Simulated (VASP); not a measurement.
Te, 1 atom in the cell. It takes space group Pm-3m (No. 221, cubic). Conventional cell: a = 3.231 Å, b = 3.231 Å, c = 3.231 Å, α = 90.00°, β = 90.00°, γ = 90.00°. Within 4.3 Å of Te (site symmetry m-3m) lie 6 Te at 3.23 Å. This isn't the form of Te at room conditions, which is trigonal, of chains.

```yaml
Program: VASP 6.6.1
Task: single point
Functional: r2SCAN
Potentials_or_basis: VASP PAW PBE potentials, release 64 (Te)
Cutoff: 520 eV
k_mesh: 11 × 11 × 11
Occupations: fermi-dirac, width 0.1 eV
Spin: no spin polarisation
Dipole_correction: no
Further_INCAR_settings: ALGO = Normal; EDIFF = 1e-07; NBANDS = 9
```

Potentials or basis: VASP PAW PBE potentials, release 64 (Te).

Run with:

```bash
$ cat potpaw_PBE.64/Te/POTCAR > POTCAR
$ cp INCAR.step1 INCAR
$ mpirun -np 1 vasp_std > vasp.out
$ cp INCAR.step2 INCAR
$ mpirun -np 1 vasp_std > vasp.out
```

Hardware: 1 thread of AMD EPYC 7R13 Processor (Zen 3), with other jobs on the host.

How long does it take, and how much memory?

It took 37 s on 1 thread of AMD EPYC 7R13 Processor (Zen 3) (shared host), peak memory 0.12 GiB. Counts: k points 56.
